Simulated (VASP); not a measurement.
Set up this calculation in VASP 6.6.1, as the native input.

| Item | Value |
| --- | --- |
| Task | relaxation of cell and atoms |
| Functional | PBE |
| Potentials or basis | VASP PAW PBE potentials, release 64 (H, Mo_sv) |
| Cutoff | 600 eV |
| k mesh | 5 × 5 × 5 |
| Occupations | gaussian, width 0.2 eV |
| Spin | no spin polarisation |
| Dipole correction | no |
| Further INCAR settings | ALGO = Normal; EDIFF = 1e-07; IBRION = 2; EDIFFG = -0.08; NSW = 36; ISIF = 3 |

The structure of Mo3H lies in POSCAR:

```
Mo3H
1.0
    3.9105547100      0.0000000000      0.0000000000
    0.0000000000      3.9105547100      0.0000000000
    0.0000000000      0.0000000000      3.9105547100
H Mo
1 3
Direct
    0.0000000000      0.0000000000      0.0000000000
    0.5000000000      0.0000000000      0.0000000000
    0.0000000000      0.5000000000      0.0000000000
    0.0000000000      0.0000000000      0.5000000000
```

The cell was generated, and may not be a known phase.

One way to write it, as run:

INCAR

```
SYSTEM = Mo3H
PREC = Accurate ; ENCUT = 600
EDIFF = 1E-7 ; ISMEAR = 0
SIGMA = 0.2 ; LREAL = .False.
LASPH = .True. ; NELM = 80
ALGO = Normal ; ISIF = 3
LWAVE = .False. ; LCHARG = .False.
GGA = PE ; IBRION = 2
NSW = 36 ; EDIFFG = -0.08
```

KPOINTS

```
Automatic mesh
0
Gamma
  5 5 5
  0 0 0
```

Potentials or basis: VASP PAW PBE potentials, release 64 (H, Mo_sv).

Launch:

```bash
$ cat potpaw_PBE.64/H/POTCAR potpaw_PBE.64/Mo_sv/POTCAR > POTCAR
$ mpirun -np 1 vasp_std > vasp.out
```

It gave:

The relaxed volume is 14.75 Å³/atom. The relaxed cell is a = 3.893 Å, b = 3.893 Å, c = 3.893 Å, α = 90.00°, β = 90.00°, γ = 90.00°, the space group after relaxing (to 0.1 Å) is Pm-3m (No. 221) and the energy gained by relaxing is 1.5 meV/atom. The ionic steps are 3 and the pressure after relaxing is 0.0 GPa. The band gap on the k mesh is zero (an odd number of electrons rules out a gap without spin polarisation).

Wall time 20 s on 1 thread of Intel(R) Xeon(R) 6975P-C (Granite Rapids), on a shared host, peak memory 0.18 GiB.
